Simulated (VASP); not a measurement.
# LiAl3O (P4/mmm) in VASP: notebook

Runs on LiAl3O. Level: PBE. Tasks: single point.

Program: VASP 6.6.1. These are calculated values, not measurements. Logs are shortened: lines on timing, memory, paths and dates and some standing lists are left out, and cuts for length are marked.

## Step 1: The cell of the first run

Symmetry: P4/mmm, No. 123, tetragonal system. The conventional cell has a = 2.726 Å, b = 2.726 Å, c = 10.640 Å, α = 90.00°, β = 90.00°, γ = 90.00°. Li (site symmetry 4/mmm) has 4 O at 1.93 Å and 2 Al at 2.68 Å and 4 Li at 2.73 Å within 2.8 Å. Within 3.5 Å of Al (site symmetry 4mm) lie 5 Al at 2.64 to 2.73 Å and 1 Li at 2.68 Å and 4 O at 3.30 Å. Within 3.5 Å of Al (site symmetry 4/mmm) lie 6 Al at 2.64 to 2.73 Å. O (site symmetry 4/mmm) has 4 Li at 1.93 Å within 2.6 Å.

The cell was generated, and may not be a known phase.

## Step 2: Single point, PBE

Input file INCAR:

```
SYSTEM = LiAl3O
ALGO = Normal
EDIFF = 1E-6
ENCUT = 750
GGA = PE
GGA_COMPAT = .FALSE.
ISIF = 2
ISMEAR = 0
LASPH = .TRUE.
LCHARG = .TRUE.
LELF = .TRUE.
LREAL = .FALSE.
LVHAR = .TRUE.
LWAVE = .FALSE.
NBANDS = 17
NELM = 120
PREC = Accurate
SIGMA = 0.2
```

Input file KPOINTS:

```
k-points
0
G
  5 5 2
  0 0 0
```

Input file POSCAR:

```
LiAl3O
1.0
    2.7255001026      0.0000000000      0.0000000000
    0.0000000000      2.7255001026      0.0000000000
    0.0000000000      0.0000000000     10.6401283474
Li Al O
1 3 1
Direct
    0.0000000000      0.0000000000      0.5000000000
    0.0000000000      0.0000000000      0.2482614047
    0.0000000000      0.0000000000      0.7517385953
    0.0000000000      0.0000000000      0.0000000000
    0.5000000000      0.5000000000      0.5000000000
```

Potentials or basis: VASP PAW PBE potentials, release 64 (Li_sv, Al, O).

On the command line:

```
$ cat potpaw_PBE.64/Li_sv/POTCAR potpaw_PBE.64/Al/POTCAR potpaw_PBE.64/O/POTCAR > POTCAR
$ mpirun -np 1 vasp_std > vasp.out
```

OUTCAR:

```text
SYSTEM = LiAl3O
   EDIFF = 1E-6
   ENCUT = 750
   GGA = PE
   ISIF = 2
   ISMEAR = 0
   LASPH = .TRUE.
   LREAL = .FALSE.
   NELM = 120
   PREC = Accurate

 ion  position               nearest neighbor table
   1  0.000  0.000  0.500-   5 1.93   5 1.93   5 1.93   5 1.93   2 2.68   3 2.68
   2  0.000  0.000  0.248-   4 2.64   1 2.68
   3  0.000  0.000  0.752-   4 2.64   1 2.68
   4  0.000  0.000  0.000-   2 2.64   3 2.64
   5  0.500  0.500  0.500-   1 1.93   1 1.93   1 1.93   1 1.93

  LATTYP: Found a simple tetragonal cell.
 ALAT       =     2.7255001026
 C/A-ratio  =     3.9039177937

  Lattice vectors:

 A1 = (   2.7255001026,   0.0000000000,   0.0000000000)
 A2 = (   0.0000000000,   2.7255001026,   0.0000000000)
 A3 = (   0.0000000000,   0.0000000000,  10.6401283474)

Analysis of symmetry for initial positions (statically):
=====================================================================
 Subroutine PRICEL returns:
 Original cell was already a primitive cell.

 Routine SETGRP: Setting up the symmetry group for a
 simple tetragonal supercell.

 Subroutine GETGRP returns: Found 16 space group operations
 (whereof 16 operations were pure point group operations)
 out of a pool of 16 trial point group operations.

The static configuration has the point symmetry D_4h.

Analysis of symmetry for dynamics (positions and initial velocities):
=====================================================================
 Subroutine PRICEL returns:
 Original cell was already a primitive cell.

 Routine SETGRP: Setting up the symmetry group for a
 simple tetragonal supercell.

 Subroutine GETGRP returns: Found 16 space group operations
 (whereof 16 operations were pure point group operations)
 out of a pool of 16 trial point group operations.

The dynamic configuration has the point symmetry D_4h.

 Subroutine INISYM returns: Found 16 space group operations
 (whereof 16 operations are pure point group operations),
 and found     1 'primitive' translations

----------------------------------------------------------------------------------------

                                     Primitive cell

  volume of cell :      79.0386

  direct lattice vectors                    reciprocal lattice vectors
     2.725500103  0.000000000  0.000000000     0.366905141  0.000000000  0.000000000
     0.000000000  2.725500103  0.000000000     0.000000000  0.366905141  0.000000000
     0.000000000  0.000000000 10.640128347     0.000000000  0.000000000  0.093983829

  length of vectors
     2.725500103  2.725500103 10.640128347     0.366905141  0.366905141  0.093983829

  position of ions in fractional coordinates (direct lattice)
     0.000000000  0.000000000  0.500000000
     0.000000000  0.000000000  0.248261405
     0.000000000  0.000000000  0.751738595
     0.000000000  0.000000000  0.000000000
     0.500000000  0.500000000  0.500000000

  ion indices of the primitive-cell ions
   primitive index   ion index
                 1           1
                 2           2
                 3           3
                 4           4
                 5           5

----------------------------------------------------------------------------------------

 KPOINTS: k-points

Automatic generation of k-mesh.
 Grid dimensions read from file:
 generate k-points for:    5    5    2

 Generating k-lattice:

  Cartesian coordinates                     Fractional coordinates (reciprocal lattice)
     0.073381028  0.000000000  0.000000000     0.200000000  0.000000000  0.000000000
     0.000000000  0.073381028  0.000000000     0.000000000  0.200000000  0.000000000
     0.000000000  0.000000000  0.046991914     0.000000000  0.000000000  0.500000000

  Length of vectors
     0.073381028  0.073381028  0.046991914

  Shift w.r.t. Gamma in fractional coordinates (k-lattice)
     0.000000000  0.000000000  0.000000000

 Subroutine IBZKPT returns following result:
 ===========================================

 Found     12 irreducible k-points:

 Following reciprocal coordinates:
            Coordinates               Weight
  0.000000  0.000000  0.000000      1.000000
  0.200000  0.000000  0.000000      4.000000
  0.400000  0.000000  0.000000      4.000000
  0.200000  0.200000  0.000000      4.000000
  0.400000  0.200000  0.000000      8.000000
  0.400000  0.400000  0.000000      4.000000
  0.000000  0.000000  0.500000      1.000000
  0.200000  0.000000  0.500000      4.000000
  0.400000  0.000000  0.500000      4.000000
  0.200000  0.200000  0.500000      4.000000
  0.400000  0.200000  0.500000      8.000000
  0.400000  0.400000  0.500000      4.000000
   k-points           NKPTS =     12   k-points in BZ     NKDIM =     12   number of bands    NBANDS=     17
   number of dos      NEDOS =    301   number of ions     NIONS =      5
   total plane-waves  NPLWV =  55296
   dimension x,y,z NGX =    24 NGY =   24 NGZ =   96
   dimension x,y,z NGXF=    48 NGYF=   48 NGZF=  192
   ions per type =               1   3   1
   NGX,Y,Z   is equivalent  to a cutoff of  14.64, 14.64, 15.00 a.u.
   NGXF,Y,Z  is equivalent  to a cutoff of  29.28, 29.28, 30.00 a.u.
 SYSTEM =  LiAl3O
   PREC   = accura    normal or accurate (medium, high low for compatibility)
   ISTART =      0    job   : 0-new  1-cont  2-samecut
   ICHARG =      2    charge: 1-file 2-atom 10-const
   ISPIN  =      1    spin polarized calculation?
   LNONCOLLINEAR =      F non collinear calculations
   LSORBIT =      F    spin-orbit coupling
   LASPH  =      T    aspherical Exc in radial PAW
   ENCUT  =  750.0 eV  55.12 Ry    7.42 a.u.   6.09  6.09 23.76*2*pi/ulx,y,z
   NELM   =    120;   NELMIN=  2; NELMDL= -5     # of ELM steps
   EDIFF  = 0.1E-05   stopping-criterion for ELM
   LREAL  =      F    real-space projection
   EDIFFG = 0.1E-04   stopping-criterion for IOM
   NSW    =      0    number of steps for IOM
   IBRION =     -1    ionic relax: 0-MD 1-quasi-New 2-CG
   NFREE  =      0    steps in history (QN), initial steepest desc. (CG)
   ISIF   =      2    stress and relaxation
   ISYM   =      2    0-nonsym 1-usesym 2-fastsym
   POTIM  = 0.5000    time-step for ionic-motion
   TEBEG  =    0.0;   TEEND  =   0.0 temperature during run
   PSTRESS=    0.0 pullay stress
   NELECT =      18.0000    total number of electrons
   NUPDOWN=      -1.0000    fix difference up-down
   EMIN   =  10.00;   EMAX   =-10.00  energy-range for DOS
   EFERMI =   0.00;   METHOD = LEGACY
   ISMEAR =     0;   SIGMA  =   0.20  broadening in eV -4-tet -1-fermi 0-gaus
   EFERMI_NEDOS =   21; number of points for ismear=-14 and -15
   IALGO  =     38    algorithm
   IMIX   =      4    mixing-type and parameters
     AMIX     =   0.40;   BMIX     =  1.00
     AMIX_MAG =   1.60;   BMIX_MAG =  1.00
  volume/ion in A,a.u.               =      15.81       106.68
  Fermi-wavevector in a.u.,A,eV,Ry     =   0.999737  1.889230 13.598679  0.999475
  Thomas-Fermi vector in A             =   2.132047
   LORBIT       =      0    0 simple, 1 ext, 2 COOP (PROOUT), +10 PAW based schemes
   GGA     = PE    functional components
   LHFCALC =     F    Hartree Fock is set to
   AEXX    =    0.0000 exact exchange contribution
   IVDW    =     0    specifies the selected vdW correction
   LEPSILON=     F    determine dielectric tensor
   LRPA    =     F    only Hartree local field effects (RPA)
 non-spin polarized calculation
 Gauss-broadening in eV      SIGMA  =   0.20
  energy-cutoff  :      750.00
  volume of cell :       79.04
 maximum number of plane-waves:      3712
   NGX = 13   NGY = 13   NGZ = 47

 number of electron      17.9999995 magnetization

 Free energy of the ion-electron system (eV)
  ---------------------------------------------------
  ext. energy  EPLUGINS =         0.00000000
  ---------------------------------------------------
  free energy    TOTEN  =       -18.73711356 eV

  energy without entropy =      -18.67025641  energy(sigma->0) =      -18.70368498

 E-fermi :   4.5357     XC(G=0):  -9.4798

 val. band max:        4.5180705406   @ k =   0.4000   0.4000   0.5000
 cond. band min:       4.5599894626   @ k =   0.4000   0.4000   0.0000
 fundamental gap:      0.0419189219
 Fermi energy:         4.5357032503

 k-point     1 :       0.0000    0.0000    0.0000
  band No.  band energies     occupation
      1     -38.4169      2.00000
      2     -11.8442      2.00000
      3      -4.7567      2.00000
      4      -3.6017      2.00000
      5      -1.4977      2.00000
      6       0.5667      2.00000
[... 9 lines left out ...]
     16      13.7738      0.00000
     17      14.6189      0.00000

 k-point     2 :       0.2000    0.0000    0.0000
  band No.  band energies     occupation
      1     -38.4054      2.00000
      2     -11.7277      2.00000
      3      -3.9780      2.00000
      4      -2.8244      2.00000
      5      -0.7509      2.00000
      6       1.1952      2.00000
[... 9 lines left out ...]
     16      14.0005      0.00000
     17      14.4286      0.00000

 k-point     3 :       0.4000    0.0000    0.0000
  band No.  band energies     occupation
      1     -38.3869      2.00000
      2     -11.5275      2.00000
      3      -1.7092      2.00000
      4      -0.5472      2.00000
      5       1.0869      2.00000
      6       2.1282      2.00000
[... 9 lines left out ...]
     16      12.1610      0.00000
     17      14.7226      0.00000

 k-point     4 :       0.2000    0.2000    0.0000
  band No.  band energies     occupation
      1     -38.3946      2.00000
      2     -11.5783      2.00000
      3      -3.2022      2.00000
      4      -2.0521      2.00000
      5      -0.0120      2.00000
      6       1.7878      2.00000
[... 9 lines left out ...]
     16      12.0381      0.00000
     17      12.8258      0.00000
[... 103 lines left out ...]
      1     -38.3946      2.00000
      2     -11.5783      2.00000
      3      -3.2372      2.00000
      4      -1.8901      2.00000
      5      -0.4037      2.00000
      6       2.7976      2.00000
[... 9 lines left out ...]
     16      11.7777      0.00000
     17      12.7306      0.00000

 k-point    11 :       0.4000    0.2000    0.5000
  band No.  band energies     occupation
      1     -38.3771      2.00000
      2     -11.3184      2.00000
      3      -0.9597      2.00000
      4       0.2617      2.00000
      5       1.7272      2.00000
      6       1.8099      2.00000
[... 9 lines left out ...]
     16      11.1457      0.00000
     17      12.9632      0.00000

 k-point    12 :       0.4000    0.4000    0.5000
  band No.  band energies     occupation
      1     -38.3614      2.00000
      2     -10.9458      2.00000
      3       1.2872      2.00000
      4       1.5565      2.00000
      5       1.5943      2.00000
      6       2.8165      2.00000
[... 9 lines left out ...]
     16       9.4482      0.00000
     17      10.5620      0.00000

------------------------ aborting loop because EDIFF is reached ----------------------------------------

  FORCE on cell =-STRESS in cart. coord.  units (eV):
  Direction    XX          YY          ZZ          XY          YZ          ZX
  --------------------------------------------------------------------------------------
  -------------------------------------------------------------------------------------
  Total       -0.0947250     -0.0947250      0.0721674      0.0000000      0.0000000      0.0000000
  in kB       -1.9201531     -1.9201531      1.4628922      0.0000000      0.0000000      0.0000000
  external PRESSURE =      -0.7924713 kB  Pullay stress =       0.0000000 kB

 VOLUME and BASIS-vectors are now :
 -----------------------------------------------------------------------------
  energy-cutoff  :      750.00
  volume of cell :       79.04
      direct lattice vectors                 reciprocal lattice vectors
     2.725500103  0.000000000  0.000000000     0.366905141  0.000000000  0.000000000
     0.000000000  2.725500103  0.000000000     0.000000000  0.366905141  0.000000000
     0.000000000  0.000000000 10.640128347     0.000000000  0.000000000  0.093983829

 POSITION                                       TOTAL-FORCE (eV/Angst)
 -----------------------------------------------------------------------------------
      0.00000      0.00000      5.32006         0.000000      0.000000      0.000000
      0.00000      0.00000      2.64153         0.000000      0.000000      0.009385
      0.00000      0.00000      7.99860         0.000000      0.000000     -0.009385
      0.00000      0.00000      0.00000         0.000000      0.000000      0.000000
      1.36275      1.36275      5.32006         0.000000      0.000000      0.000000
 -----------------------------------------------------------------------------------
    total drift:                                0.000000      0.000000     -0.000000

  FREE ENERGIE OF THE ION-ELECTRON SYSTEM (eV)
  ---------------------------------------------------
  free  energy   TOTEN  =       -18.7371135555 eV

  energy  without entropy=      -18.6702564143  energy(sigma->0) =      -18.70368498
```

Run time: 30 s. Hardware: 1 thread of Intel Xeon (Emerald Rapids), shared host; peak memory 0.23 GiB.

What came out:

```
Free energy            : -18.7371 eV
Pressure               : -0.1 GPa
Largest force          : 0.009 eV/Å
Band gap on the k mesh : zero (bands 9 and 10 overlap by 0.57 eV)
```

Forces in eV/Å, atoms in the order of the input:
```
Li   0.000  0.000  0.000
Al   0.000  0.000  0.009
Al   0.000  0.000 -0.009
Al   0.000  0.000  0.000
O    0.000  0.000  0.000
```

Caveat: the k points lie up to 0.46 Å⁻¹ apart, too coarse for converged energies and pressures of a metal.

## Step 3: Single point, PBE

This run uses another cell than the first one, of 13.69 Å³/atom.

Input file INCAR:

```
SYSTEM = LiAl3O
PREC     = Accurate       ! precision mode
ENCUT    = 750            ! plane-wave cutoff, eV
EDIFF    = 1E-6           ! SCF threshold, eV
ISMEAR   = 0              ! smearing method
SIGMA    = 0.2            ! smearing width, eV
LREAL    = .FALSE.        ! projectors in reciprocal space
LASPH    = .TRUE.         ! aspherical terms in the spheres
NELM     = 120            ! most SCF steps
ALGO     = Normal         ! electronic algorithm
ISIF     = 2              ! what is computed and relaxed
LWAVE    = .FALSE.        ! write WAVECAR
LCHARG   = .FALSE.        ! write CHGCAR
GGA      = PE             ! functional
NBANDS   = 17             ! bands
GGA_COMPAT= .FALSE.
```

Input file KPOINTS:

```
regular mesh
0
G
  4 4 4
  0 0 0
```

Input file POSCAR:

```
LiAl3O
1.0
    4.3432094971      0.0000000000      0.0000000000
    0.0000000000      4.3432094971      0.0000000000
    0.0000000000      0.0000000000      3.6283147388
Li Al O
1 3 1
Direct
    0.5000000000      0.5000000000      0.0000000000
    0.0000000000      0.5000000000      0.5000000000
    0.5000000000      0.0000000000      0.5000000000
    0.0000000000      0.0000000000      0.0000000000
    0.5000000000      0.5000000000      0.5000000000
```

Potentials or basis: VASP PAW PBE potentials, release 64 (Li_sv, Al, O).

On the command line:

```
$ cat potpaw_PBE.64/Li_sv/POTCAR potpaw_PBE.64/Al/POTCAR potpaw_PBE.64/O/POTCAR > POTCAR
$ mpirun -np 1 vasp_std > vasp.out
```

Run time: 28 s. Hardware: 1 thread of Intel Xeon 8481C, shared host; peak memory 0.23 GiB.

The run converged. Its results:

```
Free energy            : -21.7013 eV
Pressure               : -0.4 GPa
Band gap on the k mesh : zero (bands 9 and 10 overlap by 3.04 eV)
```

Stress tensor (GPa, compression positive):
```
-0.63  0.00  0.00
 0.00 -0.63  0.00
 0.00  0.00  0.02
```

Levels at points of the mesh, in eV from the Fermi level:
```csv
k point,band 5,band 6,band 7,band 8,band 9,band 10,band 11,band 12,band 13,band 14
"(0.00, 0.00, 0.00)",-6.65,-5.52,-2.41,-0.46,-0.46,1.40,2.03,3.45,4.80,6.51
"(0.50, 0.00, 0.00)",-5.56,-5.41,-4.35,-1.41,0.68,1.42,3.99,4.11,4.26,4.38
"(0.50, 0.50, 0.00)",-6.71,-5.33,-2.32,-2.32,0.61,3.03,3.34,3.34,5.14,6.28
"(0.00, 0.00, 0.50)",-6.22,-6.02,-3.47,0.24,0.26,0.26,0.37,1.95,1.95,5.08
"(0.50, 0.00, 0.50)",-5.73,-5.43,-2.86,-2.80,-1.80,0.81,1.59,2.54,2.86,3.80
"(0.50, 0.50, 0.50)",-5.10,-4.28,-3.67,-3.38,-3.38,0.03,0.03,3.23,3.93,8.69
```

Caveat: the k points lie up to 0.43 Å⁻¹ apart, too coarse for converged energies and pressures of a metal.

The gap in the log of VASP goes by the Fermi energy; the results here count the filled bands.